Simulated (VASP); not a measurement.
Write the native input for VASP 6.6.1 that does the following.

| Item | Value |
| --- | --- |
| Task | single point |
| Functional | PBE |
| Potentials or basis | VASP PAW PBE potentials, release 64 (Ni) |
| Cutoff | 520 eV |
| k mesh | 15 × 10 × 1 |
| Occupations | fermi-dirac, width 0.05 eV |
| Spin | collinear spin, ferromagnetic start |
| Starting moments | [1.0, 1.0, 1.0, 1.0] μB |
| Dipole correction | yes |
| Further INCAR settings | ALGO = Normal; EDIFF = 1e-07; NBANDS = 32 |

The structure of Ni lies in POSCAR:

```
Ni
1.0
    2.4880369258      0.0000000000      0.0000000000
    0.0000000000      3.5186155641      0.0000000000
    0.0000000000      0.0000000000     10.5236000000
Ni
4
Direct
    0.2500000000      0.2500000000      0.3325859843
    0.7500000000      0.7500000000      0.4372010976
    0.2500000000      0.2500000000      0.5627991799
    0.7500000000      0.7500000000      0.6674140157
```

These files were run (other wordings do the same):

INCAR

```
SYSTEM = Ni
  PREC = Accurate
  ENCUT = 520
  EDIFF = 1E-7
  ISMEAR = -1
  SIGMA = 0.05
  LREAL = .FALSE.
  LASPH = .TRUE.
  NELM = 150
  ALGO = Normal
  ISIF = 2
  LWAVE = .FALSE.
  LCHARG = .TRUE.
  ISPIN = 2
  MAGMOM = 1 1 1 1
  LORBIT = 11
  LMAXMIX = 4
  LDIPOL = .TRUE.
  IDIPOL = 3
  DIPOL = 0.5 0.5 0.500
  GGA = PE
  LELF = .TRUE.
  LVHAR = .TRUE.
  LVACPOTAV = .TRUE.
  NBANDS = 32
```

KPOINTS

```
Automatic mesh
0
G
  15 10 1
  0 0 0
```

Potentials or basis: VASP PAW PBE potentials, release 64 (Ni).

Command:

```sh
$ cat potpaw_PBE.64/Ni/POTCAR > POTCAR
$ mpirun -np 1 vasp_std > vasp.out
```

It gave:

The largest force is 0.007 eV/Å and the net moment is 2.84 μB per cell. The site moments are Ni +0.76, +0.68 (each value once) μB and the valence electrons inside the program's atomic spheres are Ni 9.14, 9.29 (each value once).

Wall time 2.6 min on 1 thread of Intel(R) Xeon(R) 6975P-C (Granite Rapids), with other jobs on the host, peak memory 0.35 GiB.
